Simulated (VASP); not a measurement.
Write the native input for VASP 6.6.1 that does the following.

* Task: single point
* Functional: PBEsol
* Potentials or basis: VASP PAW PBE potentials, release 64 (Pt, O, Co)
* Cutoff: 520 eV
* k mesh: 12 × 12 × 1
* Occupations: fermi-dirac, width 0.3 eV
* Spin: no spin polarisation
* Dipole correction: yes
* Further INCAR settings: ALGO = Normal; EDIFF = 1e-06; NBANDS = 28

The structure of CoPt2O2 lies in POSCAR:

```
CoPt2O2
1.0
    2.8101831225      0.0000000000      0.0000000000
   -1.4050915612      2.4336899733      0.0000000000
    0.0000000000      0.0000000000     20.8988731690
Pt O Co
2 2 1
Direct
    0.6666666667      0.3333333333      0.3588710233
    0.3333333333      0.6666666667      0.6411289767
    0.6666666667      0.3333333333      0.4539101518
    0.3333333333      0.6666666667      0.5460898482
    0.0000000000      0.0000000000      0.5000000000
```

The input as run:

INCAR

```
  PREC = Accurate
  ENCUT = 520
  EDIFF = 1E-6
  ISMEAR = -1
  SIGMA = 0.3
  LREAL = F
  LASPH = T
  NELM = 60
  ALGO = Normal
  ISIF = 2
  LWAVE = F
  LCHARG = F
  LDIPOL = T
  IDIPOL = 3
  DIPOL = 0.5 0.5 0.500
  GGA = PS
  NBANDS = 28
```

KPOINTS

```
Automatic mesh
0
Gamma
  12 12 1
```

Potentials or basis: VASP PAW PBE potentials, release 64 (Pt, O, Co).

The run is started by

```console
$ cat potpaw_PBE.64/Pt/POTCAR potpaw_PBE.64/O/POTCAR potpaw_PBE.64/Co/POTCAR > POTCAR
$ mpirun -np 1 vasp_std > vasp.out
```

Results of the run:

```
Largest force          : 1.000 eV/Å
Band gap on the k mesh : zero (an odd number of electrons rules out a gap without spin polarisation)
```

Caveat: so wide a smearing shifts energies and pressures; the PAW data sets were made with another functional, which shifts forces and pressure a little; spin-orbit coupling is left out, which moves the levels of the heavy elements; an odd number of electrons without spin polarisation forces a metal; a magnetic or distorted state may lie lower; the run has no spin polarisation.

Wall time 4.3 min on 1 thread of Intel Xeon 8259CL, with other jobs on the host, peak memory 0.33 GiB.
